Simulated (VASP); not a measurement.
Set up this calculation in VASP 6.6.1, as the native input.

* Task: single point
* Functional: PBE
* Potentials or basis: VASP PAW PBE potentials, release 64 (La, Ta_pv, Ge_d, N)
* Cutoff: 600 eV
* k mesh: 4 × 4 × 1
* Occupations: gaussian, width 0.15 eV
* Spin: no spin polarisation
* Dipole correction: no
* Further INCAR settings: ALGO = Normal; EDIFF = 1e-06; NBANDS = 40

The structure of LaTa2GeN3 lies in POSCAR:

```
LaTa2GeN3
1.0
    3.0598992068      0.0000000000      0.0000000000
   -1.5299496034      2.6499504462      0.0000000000
    0.0000000000      0.0000000000     11.3597941950
La Ta Ge N
1 2 1 3
Direct
    0.0000000000      0.0000000000      0.6451645959
    0.3333333333      0.6666666667      0.1219516587
    0.0000000000      0.0000000000      0.3608652920
    0.0000000000      0.0000000000     -0.0790709205
    0.6666666667      0.3333333333      0.2380478351
    0.6666666667      0.3333333333      0.4718393768
    0.3333333333      0.6666666667      0.8292021620
```

One way to write it, as run:

INCAR

```
SYSTEM = LaTa2GeN3
ALGO = Normal
EDIFF = 1E-6
ENCUT = 600
GGA = PE
GGA_COMPAT = .FALSE.
ISIF = 2
ISMEAR = 0
LASPH = .TRUE.
LCHARG = .FALSE.
LMAXMIX = 6
LREAL = .FALSE.
LWAVE = .FALSE.
NBANDS = 40
NELM = 200
PREC = Accurate
SIGMA = 0.15
```

KPOINTS

```
k-points
0
G
  4 4 1
  0 0 0
```

Potentials or basis: VASP PAW PBE potentials, release 64 (La, Ta_pv, Ge_d, N).

Command:

```sh
$ cat potpaw_PBE.64/La/POTCAR potpaw_PBE.64/Ta_pv/POTCAR potpaw_PBE.64/Ge_d/POTCAR potpaw_PBE.64/N/POTCAR > POTCAR
$ mpirun -np 1 vasp_std > vasp.out
```

It gave:

* Pressure: 0.0 GPa
* Largest force: 0.075 eV/Å
* Band gap on the k mesh: zero (bands 31 and 32 overlap by 0.06 eV)

Caveat: the k points lie up to 0.59 Å⁻¹ apart; spin-orbit coupling is left out, which moves the levels of the heavy elements.

It took 35 s on 1 thread of Intel Xeon 8481C, on a shared host, peak memory 0.24 GiB.
